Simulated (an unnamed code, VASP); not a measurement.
This is a calculation of YN for the unnamed code.

Contents of input.yaml:

```yaml
crystal:
  lattice:
    - [0.0, 2.4385, 2.4385]
    - [2.4385, 0.0, 2.4385]
    - [2.4385, 2.4385, 0.0]
  atoms:
    - { symbol: "Y", position: [0.0, 0.0, 0.0] }
    - { symbol: "N", position: [0.5, 0.5, 0.5] }
kpoints:
  mp_grid: { grid: [9, 9, 9] }
scf:
  occupations: { method: fermi_dirac, width: 0.05 }
hamiltonian:
  xc: pbe
  pseudopotentials: { kind: all_electron, datasets: crystal }
output:
  forces: true
  stress: true
  eigenvalues: true
  efg: {}
```

Potentials or basis: all-electron PAW datasets made for the crystal.

The run is started by

```sh
$ dft run input.yaml --threads 1 --pin off --max-ram 3072MiB --backend cpu --events-out ev --progress --plain --runs-dir out
```

Problem. Set up the same calculation for VASP 6.6.1. Potentials there: VASP PAW PBE potentials, release 64 (Y_sv, N).

Solution. As run (the cutoff follows the program's own potentials):

Contents of INCAR:

```
SYSTEM = YN
  ALGO = Normal
  EDIFF = 1E-8
  ENCUT = 520
  GGA = PE
  GGA_COMPAT = .False.
  ISIF = 2
  ISMEAR = -1
  LASPH = .True.
  LCHARG = .False.
  LEFG = .True.
  LREAL = .False.
  LWAVE = .False.
  NBANDS = 15
  NELM = 120
  PREC = Accurate
  SIGMA = 0.05
```

KPOINTS

```
k-points
0
Gamma
  9 9 9
  0 0 0
```

The input POSCAR:

```
YN
1.0
    0.0000000000      2.4385000000      2.4385000000
    2.4385000000      0.0000000000      2.4385000000
    2.4385000000      2.4385000000      0.0000000000
Y N
1 1
Direct
    0.0000000000      0.0000000000      0.0000000000
    0.5000000000      0.5000000000      0.5000000000
```

Potentials or basis: VASP PAW PBE potentials, release 64 (Y_sv, N).

Run with:

```bash
$ cat potpaw_PBE.64/Y_sv/POTCAR potpaw_PBE.64/N/POTCAR > POTCAR
$ mpirun -np 1 vasp_std > vasp.out
```

Both were run:

|  | VASP | unnamed code | unnamed code less VASP |
| --- | --- | --- | --- |
| gap on the k mesh at the Fermi level (eV) | 0.24 | 0.24 | +0.001 |
| least direct gap on the mesh (eV) | 0.64 | 0.64 | +0.002 |
| pressure (GPa) | 2.8 | 3.0 | +0.20 |

The unnamed code ran all-electron here, and VASP with PAW potentials.

Cost of the runs:

- unnamed code: 3.7 s of wall time on 1 thread of an Arm Neoverse V1, started by `dft run input.yaml --threads 1 --pin off --max-ram 3072MiB --backend cpu --events-out ev --progress --plain --runs-dir out`.

Each run was timed once on a host shared with other jobs, which can slow it. A time includes anything else that the run computed. The unnamed code was a development build. These times show the scale of the cost.
